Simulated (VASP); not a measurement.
A run of VASP 6.6.1:

File INCAR:

```
SYSTEM = NaAl2O3
PREC = Accurate
ENCUT = 600
EDIFF = 1E-6
ISMEAR = 0
SIGMA = 0.1
LREAL = .FALSE.
LASPH = .TRUE.
NELM = 120
ALGO = Normal
ISIF = 2
LWAVE = .FALSE.
LCHARG = .FALSE.
GGA = PE
NBANDS = 24
GGA_COMPAT = .FALSE.
```

File KPOINTS:

```
regular mesh
0
G
  8 8 8
  0 0 0
```

POSCAR

```
NaAl2O3
1.0
    2.7123230223     -4.7184903704      0.2551411889
    2.7123230223      4.7184903704      0.2551411889
   -0.3757123413      0.0000000000      3.7624131114
Na Al O
1 2 3
Direct
    0.6045044112      0.6045044112      0.3090868557
    0.9378373868      0.2711767158      0.8090754239
    0.2711767158      0.9378373868      0.8090754239
    0.6045071340      0.2421832966      0.8104346165
    0.2421832966      0.6045071340      0.8104346165
    0.9668396358      0.9668396358      0.8063550937
```

Potentials or basis: VASP PAW PBE potentials, release 64 (Na_pv, Al, O).

Command:

```sh
$ cat potpaw_PBE.64/Na_pv/POTCAR potpaw_PBE.64/Al/POTCAR potpaw_PBE.64/O/POTCAR > POTCAR
$ mpirun -np 1 vasp_std > vasp.out
```

Hardware: 1 thread of Oxide Virtual Turin-like Processor (shared host).

Q: Estimate the wall time of this run.

A: Run time: 8 min on 1 thread of Oxide Virtual Turin-like Processor, with other jobs on the host, peak memory 0.47 GiB. Counts: scf iterations 13, k points 150.
